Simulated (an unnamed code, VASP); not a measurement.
WS2: VASP beside the unnamed code

File INCAR:

```
SYSTEM = WS2
ALGO = Normal
DIPOL = 0.5 0.5 0.500
EDIFF = 1E-6
EDIFFG = -0.04
ENCUT = 520
GGA = PE
IBRION = 2
IDIPOL = 3
ISIF = 2
ISMEAR = 0
IVDW = 12
LASPH = .TRUE.
LCHARG = .FALSE.
LDIPOL = .TRUE.
LREAL = .FALSE.
LWAVE = .FALSE.
NELM = 100
NSW = 60
PREC = Accurate
SIGMA = 0.05
```

KPOINTS

```
k-points
0
G
  9 9 1
  0 0 0
```

The input POSCAR:

```
WS2
1.0
    3.1592852126     -0.0000000029      0.0000000000
   -1.5796426038      2.7360212534      0.0000000000
    0.0000000000      0.0000000000     20.1521408933
S W
2 1
Direct
    0.3333333333      0.6666666667      0.4217914139
    0.3333333333      0.6666666667      0.5782085861
    0.6666666667      0.3333333333      0.5000016540
```

Input for the unnamed code:

```yaml
crystal:
  lattice:
    - [3.1592852126, -2.9e-09, 0.0]
    - [-1.5796426038, 2.7360212534, 0.0]
    - [0.0, 0.0, 20.1521408933]
  atoms:
    - { symbol: S, position: [0.3333333333, 0.6666666667, 0.4217914139] }
    - { symbol: W, position: [0.6666666667, 0.3333333333, 0.500001654] }
    - { symbol: S, position: [0.3333333333, 0.6666666667, 0.5782085861] }
basis:
  ecutwfc: 420.0
  fft_grid_basis: typed
kpoints:
  mp_grid: { grid: [9, 9, 1] }
hamiltonian:
  xc: pbe
  dispersion: d3bj
scf:
  occupations: { method: gaussian, width: 0.05 }
output:
  forces: true
  eigenvalues: true
efield:
  axis: 3
  dipole_correction: true
  ramp_width: 0.04
relax:
  adjacent_minimum: "off"
  f_tol: 0.04
  max_steps: 40
```

Alike in both runs: task relaxation of the atoms; functional PBE; dispersion D3(BJ); k mesh 9 × 9 × 1; occupations gaussian, width 0.05 eV; no spin polarisation.

```csv
,VASP,unnamed code
version,VASP 6.6.1,unnamed code
potentials or method,"VASP PAW PBE potentials, release 64 (S, W_sv), cutoff 520 eV","scalar-relativistic, plane waves, PAW"
valence electrons in the cell,26,26
```

|  | VASP | unnamed code | unnamed code less VASP |
| --- | --- | --- | --- |
| gap on the k mesh at the Fermi level, each at its own relaxed structure (eV) | 1.92 | 1.92 | -0.003 |

Spin-orbit coupling is off throughout. Noted on VASP's run: the relaxation stopped at its first step, so nothing moved.

Time and hardware:

|  | VASP | unnamed code |
| --- | --- | --- |
| wall time | not given | 3.6 s |
| run on | 1 core | 1 thread |
| processor | Intel Xeon 6975P-C (Granite Rapids) | Intel Xeon 6975P-C (Granite Rapids) |
| launch command | `mpirun -np 1 vasp_std > vasp.out` | `dft run input.yaml --threads 1 --pin off --max-ram 2211MiB --backend cpu --events-out ev --progress --plain --runs-dir out` |

Each time is that of a single run on a shared host, so it is rough. The unnamed code's time covers its whole relaxation, of 2 steps. The unnamed code was a development build.
